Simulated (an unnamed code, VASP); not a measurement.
One calculation of MgI2, two programs

File INCAR:

```
PREC = Accurate
ENCUT = 520
EDIFF = 1E-6
ISMEAR = -1
SIGMA = 0.02
LREAL = F
LASPH = T
NELM = 100
ALGO = Normal
ISIF = 2
LWAVE = F
LCHARG = F
GGA = PE
NBANDS = 15
```

KPOINTS

```
Automatic mesh
0
Gamma
  12 12 4
```

File POSCAR:

```
MgI2
1.0
    4.1572130597      0.0415721306      0.0000000000
   -2.0426040087      3.5794660533      0.0000000000
    0.0000000000      0.0000000000      6.8733252339
Mg I
1 2
Direct
    0.0000000000      0.0000000000      0.0000000000
    0.3333333333      0.6666666667      0.2426220947
    0.6666666667      0.3333333333      0.7573779053
```

Input for the unnamed code:

```yaml
crystal:
  lattice:
    - [4.1572130597, 0.0415721306, 0.0]
    - [-2.0426040087, 3.5794660533, 0.0]
    - [0.0, 0.0, 6.8733252339]
  atoms:
    - { symbol: Mg, position: [0.0, 0.0, 0.0] }
    - { symbol: I, position: [0.3333333333, 0.6666666667, 0.2426220947] }
    - { symbol: I, position: [0.6666666667, 0.3333333333, 0.7573779053] }
kpoints:
  mp_grid: { grid: [12, 12, 4] }
  band_path:
    path:
      - [0.0, 0.0, 0.0]
      - [0.5, 0.0, 0.0]
      - [0.3333333333, 0.3333333333, 0.0]
      - [0.0, 0.0, 0.5]
      - [0.5, 0.0, 0.5]
      - [0.3333333333, 0.3333333333, 0.5]
      - [0.46875, -0.46875, 0.3125]
    npoints: 1
hamiltonian:
  xc: pbe
scf:
  occupations: { method: fermi_dirac, width: 0.02 }
  n_extra_bands: 4
output:
  forces: true
  stress: true
  eigenvalues: true
```

Change from the starting cell: shear_xy strain +2.0%.

Alike in both runs: task single point; functional PBE; k mesh 12 × 12 × 4; occupations fermi-dirac, width 0.02 eV; no spin polarisation.

```csv
,VASP,unnamed code
version,VASP 6.6.1,unnamed code
potentials or method,"VASP PAW PBE potentials, release 64 (Mg, I)","plane waves, PAW"
plane-wave cutoff (eV),520,420
valence electrons in the cell,16,44
```

VASP gave:

| Item | Value |
| --- | --- |
| gap on the k mesh at the Fermi level (eV) | 3.45 |
| pressure (GPa) | 1.1 |
| traceless stress, the component that is largest in VASP (GPa) | -0.33 |
| rms of the force components (eV/Å) | 0.002 |

Which values does the unnamed code return?

gap on the k mesh at the Fermi level (eV): 3.46; pressure (GPa): 1.1; traceless stress, the component that is largest in VASP (GPa): -0.33; rms of the force components (eV/Å): 0.006.

Atom by atom the forces differ by 0.005 eV/Å (rms over components). The functional is the same, so the differences come from potentials, cutoffs and numerics. VASP's potentials hold 16 valence electrons a cell and the unnamed code's 44, so a difference there can come from the potentials and not from the codes.

Neither program's run includes spin-orbit coupling.

Run times:

- unnamed code: 24 s of wall time on 4 threads of an Intel Xeon at 2.5 GHz (Skylake/Cascade Lake), started by `dft run input.yaml --threads 4 --pin off --max-ram 4608MiB --backend cpu --events-out ev --progress --plain --runs-dir out`.

Each time is that of a single run on a host shared with other jobs, which can slow it. A time includes anything else that the run computed. The unnamed code was a development build.
